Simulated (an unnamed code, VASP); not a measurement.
**MgSe in VASP and in the unnamed code**

```xyz
2
Lattice="0.0000 2.7545 2.7545 2.7545 0.0000 2.7545 2.7545 2.7545 0.0000" Properties=species:S:1:pos:R:3 pbc="T T T"
Mg    0.0000    0.0000    0.0000
Se    2.7545    2.7545    2.7545
```

Alike in both runs: functional PBE; k mesh 8 × 8 × 8; occupations gaussian, width 0.02 eV; no spin polarisation.

The unnamed code relaxed the structure, and its values are those at the end. VASP's run is a single point on that final structure, the one shown.

|  | VASP | unnamed code |
| --- | --- | --- |
| version | VASP 6.6.1 | unnamed code |
| potentials or method | VASP PAW PBE potentials, release 64 (Mg, Se), cutoff 600 eV | scalar-relativistic, plane waves, PAW |
| valence electrons in the cell | 8 | 26 |

```csv
,VASP,unnamed code,unnamed code less VASP
gap on the k mesh at the Fermi level (eV),1.75,1.77,+0.023
least direct gap on the mesh (eV),2.39,2.40,+0.011
pressure (GPa),-0.1,0.0,+0.13
```

VASP's potentials hold 8 valence electrons a cell and the unnamed code's 26, so a difference there can come from the potentials and not from the codes.

Time and hardware:

|  | VASP | unnamed code |
| --- | --- | --- |
| wall time | not given | 2.5 s |
| run on | 1 core | 1 thread |
| processor | Intel Xeon Platinum 8259CL (Skylake/Cascade Lake) | AMD EPYC 9R45 (Zen 5) |
| launch command | `mpirun -np 1 vasp_std > vasp.out` | `dft run input.yaml --threads 1 --pin off --max-ram 2560MiB --backend cpu --events-out ev --progress --plain --runs-dir out` |

Each run was timed once on a shared host, so it is rough. The unnamed code's time covers its whole relaxation, of 4 steps. The unnamed code was a development build.
